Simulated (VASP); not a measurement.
# Mo in VASP: single point with revPBE

Aim: the single point of Mo with revPBE.

Everything below comes from runs of VASP 6.6.1. Logs are shortened: lines on timing, memory, paths and dates and some standing lists are left out, and cuts for length are marked.

## 1. The cell of the first run

The cell holds a single atom in a box, 1 atom: a = 14.000 Å, b = 14.400 Å, c = 14.800 Å, α = 90.00°, β = 90.00°, γ = 90.00°.

## 2. Single point, revPBE, collinear spin

File INCAR:

```
SYSTEM = Mo
  PREC = Accurate
  ENCUT = 400
  EDIFF = 1E-6
  ISMEAR = -1
  SIGMA = 0.01
  LREAL = .FALSE.
  LASPH = .TRUE.
  NELM = 200
  ALGO = Normal
  ISIF = 2
  LWAVE = .FALSE.
  LCHARG = .FALSE.
  ISPIN = 2
  MAGMOM = 6
  LORBIT = 11
  LMAXMIX = 4
  GGA = RE
  ISYM = 0
  NBANDS = 17
  GGA_COMPAT = .FALSE.
```

File KPOINTS:

```
Automatic mesh
0
G
  1 1 1
  0 0 0
```

File POSCAR:

```
Mo
1.0
   14.0000000000      0.0000000000      0.0000000000
    0.0000000000     14.4000000000      0.0000000000
    0.0000000000      0.0000000000     14.8000000000
Mo
1
Direct
    0.5000000000      0.5000000000      0.5000000000
```

Potentials or basis: VASP PAW PBE potentials, release 64 (Mo_sv).

Run with:

```console
cat potpaw_PBE.64/Mo_sv/POTCAR > POTCAR
mpirun -np 1 vasp_gam > vasp.out
```

OUTCAR:

```text
SYSTEM = Mo
   PREC = Accurate
   ENCUT = 400
   EDIFF = 1E-6
   ISMEAR = -1
   LREAL = .FALSE.
   LASPH = .TRUE.
   NELM = 200
   ISIF = 2
   ISPIN = 2
   LORBIT = 11
   GGA = RE
   ISYM = 0

 ion  position               nearest neighbor table
   1  0.500  0.500  0.500-

IMPORTANT INFORMATION: All symmetrisations will be switched off!
NOSYMM: (Re-)initialisation of all symmetry stuff for point group C_1.

----------------------------------------------------------------------------------------

                                     Primitive cell

  volume of cell :    2983.6800

  direct lattice vectors                    reciprocal lattice vectors
    14.000000000  0.000000000  0.000000000     0.071428571  0.000000000  0.000000000
     0.000000000 14.400000000  0.000000000     0.000000000  0.069444444  0.000000000
     0.000000000  0.000000000 14.800000000     0.000000000  0.000000000  0.067567568

  length of vectors
    14.000000000 14.400000000 14.800000000     0.071428571  0.069444444  0.067567568

  position of ions in fractional coordinates (direct lattice)
     0.500000000  0.500000000  0.500000000

  ion indices of the primitive-cell ions
   primitive index   ion index
                 1           1

----------------------------------------------------------------------------------------

 KPOINTS: Automatic mesh

Automatic generation of k-mesh.
 Grid dimensions read from file:
 generate k-points for:    1    1    1

 Generating k-lattice:

  Cartesian coordinates                     Fractional coordinates (reciprocal lattice)
     0.071428571  0.000000000  0.000000000     1.000000000  0.000000000  0.000000000
     0.000000000  0.069444444  0.000000000     0.000000000  1.000000000  0.000000000
     0.000000000  0.000000000  0.067567568     0.000000000  0.000000000  1.000000000

  Length of vectors
     0.071428571  0.069444444  0.067567568

  Shift w.r.t. Gamma in fractional coordinates (k-lattice)
     0.000000000  0.000000000  0.000000000

 Subroutine IBZKPT returns following result:
 ===========================================

 Found      1 irreducible k-points:

 Following reciprocal coordinates:
            Coordinates               Weight
  0.000000  0.000000  0.000000      1.000000
   k-points           NKPTS =      1   k-points in BZ     NKDIM =      1   number of bands    NBANDS=     17
   number of dos      NEDOS =    301   number of ions     NIONS =      1
   total plane-waves  NPLWV = 903168
   dimension x,y,z NGX =    96 NGY =   96 NGZ =   98
   dimension x,y,z NGXF=   192 NGYF=  192 NGZF=  196
   ions per type =               1
   NGX,Y,Z   is equivalent  to a cutoff of  11.40, 11.08, 11.01 a.u.
   NGXF,Y,Z  is equivalent  to a cutoff of  22.80, 22.17, 22.02 a.u.
 SYSTEM =  Mo
   PREC   = accura    normal or accurate (medium, high low for compatibility)
   ISTART =      0    job   : 0-new  1-cont  2-samecut
   ICHARG =      2    charge: 1-file 2-atom 10-const
   ISPIN  =      2    spin polarized calculation?
   LNONCOLLINEAR =      F non collinear calculations
   LSORBIT =      F    spin-orbit coupling
   LASPH  =      T    aspherical Exc in radial PAW
   ENCUT  =  400.0 eV  29.40 Ry    5.42 a.u.  22.83 23.48 24.14*2*pi/ulx,y,z
   NELM   =    200;   NELMIN=  2; NELMDL= -5     # of ELM steps
   EDIFF  = 0.1E-05   stopping-criterion for ELM
   LREAL  =      F    real-space projection
   EDIFFG = 0.1E-04   stopping-criterion for IOM
   NSW    =      0    number of steps for IOM
   IBRION =     -1    ionic relax: 0-MD 1-quasi-New 2-CG
   NFREE  =      0    steps in history (QN), initial steepest desc. (CG)
   ISIF   =      2    stress and relaxation
   ISYM   =      0    0-nonsym 1-usesym 2-fastsym
   POTIM  = 0.5000    time-step for ionic-motion
   TEBEG  =    0.0;   TEEND  =   0.0 temperature during run
   PSTRESS=    0.0 pullay stress
   NELECT =      14.0000    total number of electrons
   NUPDOWN=      -1.0000    fix difference up-down
   EMIN   =  10.00;   EMAX   =-10.00  energy-range for DOS
   EFERMI =   0.00;   METHOD = LEGACY
   ISMEAR =    -1;   SIGMA  =   0.01  broadening in eV -4-tet -1-fermi 0-gaus
   EFERMI_NEDOS =   21; number of points for ismear=-14 and -15
   IALGO  =     38    algorithm
   IMIX   =      4    mixing-type and parameters
     AMIX     =   0.40;   BMIX     =  1.00
     AMIX_MAG =   1.60;   BMIX_MAG =  1.00
  volume/ion in A,a.u.               =    2983.68     20134.87
  Fermi-wavevector in a.u.,A,eV,Ry     =   0.274073  0.517923  1.022018  0.075116
  Thomas-Fermi vector in A             =   1.116316
   LORBIT       =     11    0 simple, 1 ext, 2 COOP (PROOUT), +10 PAW based schemes
   GGA     = RE    functional components
   LHFCALC =     F    Hartree Fock is set to
   AEXX    =    0.0000 exact exchange contribution
   IVDW    =     0    specifies the selected vdW correction
   LEPSILON=     F    determine dielectric tensor
   LRPA    =     F    only Hartree local field effects (RPA)
 spin polarized calculation
  energy-cutoff  :      400.00
  volume of cell :     2983.68
 maximum number of plane-waves:     27122
 NGX is ok and might be reduce to    90

 number of electron      14.0000002 magnetization       6.0000001

 Free energy of the ion-electron system (eV)
  ---------------------------------------------------
  ext. energy  EPLUGINS =         0.00000000
  ---------------------------------------------------
  free energy    TOTEN  =        -4.76982253 eV

  energy without entropy =       -4.76982253  energy(sigma->0) =       -4.76982253

 E-fermi :  -4.0463     XC(G=0):  -0.3281

 val. band max:       -4.4308514360   @ k =   0.0000   0.0000   0.0000
 cond. band min:      -1.6840245396   @ k =   0.0000   0.0000   0.0000
 fundamental gap:      2.7468268964
 Fermi energy:        -4.0462945401

 spin component 1

 k-point     1 :       0.0000    0.0000    0.0000
  band No.  band energies     occupation
      1     -64.6132      1.00000
      2     -38.9119      1.00000
      3     -38.9119      1.00000
      4     -38.9119      1.00000
      5      -4.4627      1.00000
      6      -4.4309      1.00000
[... 9 lines left out ...]
     16       0.4590      0.00000
     17       0.6571      0.00000
 Fermi energy:        -4.0462945401

 spin component 2

 k-point     1 :       0.0000    0.0000    0.0000
  band No.  band energies     occupation
      1     -61.9582      1.00000
      2     -35.9263      1.00000
      3     -35.9263      1.00000
      4     -35.9263      1.00000
      5      -1.6840      0.00000
      6      -1.0390      0.00000
[... 9 lines left out ...]
     16       0.8447      0.00000
     17       1.0687      0.00000

------------------------ aborting loop because EDIFF is reached ----------------------------------------

  FORCE on cell =-STRESS in cart. coord.  units (eV):
  Direction    XX          YY          ZZ          XY          YZ          ZX
  --------------------------------------------------------------------------------------
  -------------------------------------------------------------------------------------
  Total       -0.1094614     -0.1083904     -0.1085937      0.0000004     -0.0000001     -0.0000002
  in kB       -0.0587786     -0.0582035     -0.0583127      0.0000002     -0.0000001     -0.0000001
  external PRESSURE =      -0.0584316 kB  Pullay stress =       0.0000000 kB

 VOLUME and BASIS-vectors are now :
 -----------------------------------------------------------------------------
  energy-cutoff  :      400.00
  volume of cell :     2983.68
      direct lattice vectors                 reciprocal lattice vectors
    14.000000000  0.000000000  0.000000000     0.071428571  0.000000000  0.000000000
     0.000000000 14.400000000  0.000000000     0.000000000  0.069444444  0.000000000
     0.000000000  0.000000000 14.800000000     0.000000000  0.000000000  0.067567568

 POSITION                                       TOTAL-FORCE (eV/Angst)
 -----------------------------------------------------------------------------------
      7.00000      7.20000      7.40000        -0.000000     -0.000000     -0.000000
 -----------------------------------------------------------------------------------
    total drift:                               -0.000000     -0.000000     -0.000000

  FREE ENERGIE OF THE ION-ELECTRON SYSTEM (eV)
  ---------------------------------------------------
  free  energy   TOTEN  =        -4.7698225295 eV

  energy  without entropy=       -4.7698225295  energy(sigma->0) =       -4.76982253

 total charge

# of ion       s       p       d       tot
------------------------------------------
    1        2.269   5.944   4.024  12.237

 magnetization (x)

# of ion       s       p       d       tot
------------------------------------------
    1        0.275   0.014   4.024   4.313
```

OSZICAR:

```text
N       E                     dE             d eps       ncg     rms          rms(c)
DAV:   1     0.145213702676E+03    0.14521E+03   -0.43221E+03   100   0.343E+02
DAV:   2     0.169281119119E+02   -0.12829E+03   -0.12323E+03   111   0.110E+02
[... 20 lines left out ...]
DAV:  23    -0.476980069945E+01   -0.21329E-04   -0.60805E-08    60   0.826E-04    0.207E-04
DAV:  24    -0.476981146019E+01   -0.10761E-04   -0.61857E-08    76   0.803E-04    0.125E-04
DAV:  25    -0.476981820530E+01   -0.67451E-05   -0.11354E-07    68   0.110E-03    0.460E-05
DAV:  26    -0.476982060161E+01   -0.23963E-05   -0.22360E-08    68   0.427E-04    0.275E-05
DAV:  27    -0.476982207164E+01   -0.14700E-05   -0.20211E-08    60   0.332E-04    0.468E-05
DAV:  28    -0.476982252953E+01   -0.45789E-06    0.14179E-09    68   0.174E-04
   1 F= -.47698225E+01 E0= -.47698225E+01  d E =0.000000E+00  mag=     6.0000
```

stdout:

```text
POSCAR found type information on POSCAR Mo
 POSCAR found :  1 types and       1 ions
 scaLAPACK will be used
 -----------------------------------------------------------------------------
|                                                                             |
|                                                                             |
|     You enforced a specific xc type in the INCAR file but a different       |
|     I HOPE YOU KNOW WHAT YOU ARE DOING!                                     |
|                                                                             |
 -----------------------------------------------------------------------------

 LDA part: xc-table for (Slater+PW92), standard interpolation
 POSCAR, INCAR and KPOINTS ok, starting setup
 FFT: planning ... GRIDC
 FFT: planning ... GRID_SOFT
 FFT: planning ... GRID
 WAVECAR not read
 entering main loop
```

It took 8.3 min on 1 thread of Intel Xeon 8481C, shared host; peak memory 1.9 GiB.

Results:

| Property | Result |
| --- | --- |
| Free energy | -4.7698 eV |
| Pressure | 0.0 GPa |
| Band gap on the k mesh | 2.75 eV |
| Net moment | 6.00 μB per cell |
| Site moments | Mo +4.31 μB |
| Valence electrons inside the program's atomic spheres | Mo 12.24 |

Levels at points of the mesh, in eV from the valence-band top:
Spin up:
| k point | band 7 | band 8 | band 9 | band 10 | band 11 | band 12 | band 13 | band 14 |
| --- | --- | --- | --- | --- | --- | --- | --- | --- |
| (0.00, 0.00, 0.00) | 0.00 | 0.00 | 0.00 | 0.00 | 3.28 | 3.28 | 3.28 | 4.22 |
Spin down:
```tsv
k point	band 1	band 2	band 3	band 4	band 5	band 6	band 7	band 8
(0.00, 0.00, 0.00)	-57.53	-31.50	-31.50	-31.50	2.75	3.39	3.39	3.39
```

Caveat: the PAW data sets were made with another functional, which shifts forces and pressure a little.
